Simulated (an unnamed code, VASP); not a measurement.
Cs: VASP beside the unnamed code

POSCAR

```
Cs
1.0
    5.3498909871      0.0000000000      0.0000000000
   -2.6749454936      4.6331415023      0.0000000000
    0.0000000000      0.0000000000     17.6140202288
Cs
4
Direct
    0.0000000000      0.0000000000      1.0000000000
    0.0000000000      0.0000000000      0.5000000000
    0.3333333333      0.6666666667      0.2500000000
    0.6666666667      0.3333333333      0.7500000000
```

Contents of INCAR.step1:

```
PREC     = Accurate       # precision mode
ENCUT    = 520            # plane-wave cutoff, eV
ISMEAR   = -1             # smearing method
SIGMA    = 0.1            # smearing width, eV
LREAL    = False          # projectors in reciprocal space
LASPH    = True           # aspherical terms in the spheres
NELM     = 80             # most SCF steps
NBANDS   = 26             # bands
GGA      = PE             # functional
ALGO     = Normal         # electronic algorithm
EDIFF    = 1E-4           # SCF threshold, eV
LWAVE    = True           # write WAVECAR
LCHARG   = False          # write CHGCAR
```

The input INCAR.step2:

```
PREC     = Accurate       # precision mode
ENCUT    = 520            # plane-wave cutoff, eV
EDIFF    = 1E-6           # SCF threshold, eV
ISMEAR   = -1             # smearing method
SIGMA    = 0.1            # smearing width, eV
LREAL    = False          # projectors in reciprocal space
LASPH    = True           # aspherical terms in the spheres
NELM     = 80             # most SCF steps
ALGO     = Normal         # electronic algorithm
ISIF     = 2              # what is computed and relaxed
LWAVE    = False          # write WAVECAR
LCHARG   = False          # write CHGCAR
METAGGA  = R2SCAN         # meta-GGA
LMIXTAU  = True         
NBANDS   = 26             # bands
ISTART   = 1
```

The input KPOINTS:

```
Automatic mesh
0
Gamma
  8 8 2
```

Input for the unnamed code:

```yaml
crystal:
  lattice:
    - [5.3498909871, 0.0, 0.0]
    - [-2.6749454936, 4.6331415023, 0.0]
    - [0.0, 0.0, 17.6140202288]
  atoms:
    - { symbol: Cs, position: [0.0, 0.0, 1.0] }
    - { symbol: Cs, position: [0.0, 0.0, 0.5] }
    - { symbol: Cs, position: [0.3333333333, 0.6666666667, 0.25] }
    - { symbol: Cs, position: [0.6666666667, 0.3333333333, 0.75] }
hamiltonian:
  xc: r2scan
  pseudopotentials:
    kind: paw
    paw:
      Cs: "pseudopotentials/Cs.paw"
basis:
  ecutwfc: 500
  fft_grid_basis: typed
kpoints:
  mp_grid: { grid: [8, 8, 2], shift: [0, 0, 0] }
magnetization:
  spin_polarized: false
scf:
  occupations: { method: fermi_dirac, width: 0.1 }
  lower_state_search: "off"
output:
  stress: true
  write_density: true
  write_potential: true
  elf: true
  volumetric_format: npy
```

Alike in both runs: task single point; functional r2SCAN; k mesh 8 × 8 × 2; occupations fermi-dirac, width 0.1 eV; no spin polarisation.

|  | VASP | unnamed code |
| --- | --- | --- |
| version | VASP 6.6.1 | unnamed code |
| potentials or method | VASP PAW PBE potentials, release 64 (Cs_sv) | plane waves (500 eV) with PAW, scalar-relativistic |
| plane-wave cutoff (eV) | 520 | 500 |
| valence electrons in the cell | 36 | 36 |

|  | VASP | unnamed code | unnamed code less VASP |
| --- | --- | --- | --- |
| pressure (GPa) | 0.3 | 0.3 | +0.01 |

VASP's potentials were made for PBE, not for r2SCAN.

Neither program's run includes spin-orbit coupling.

Cost of the runs:

- unnamed code: 70 s of wall time on 1 thread of an Intel Xeon Platinum 8259CL (Skylake/Cascade Lake), started by `dft run input.yaml --threads 1 --pin off --max-ram 3584MiB --backend cpu --events-out ev --progress --plain --runs-dir out`.

Each time is that of a single run on a shared host, so it is rough. A run may also have computed things that aren't shown. The unnamed code was a development build.
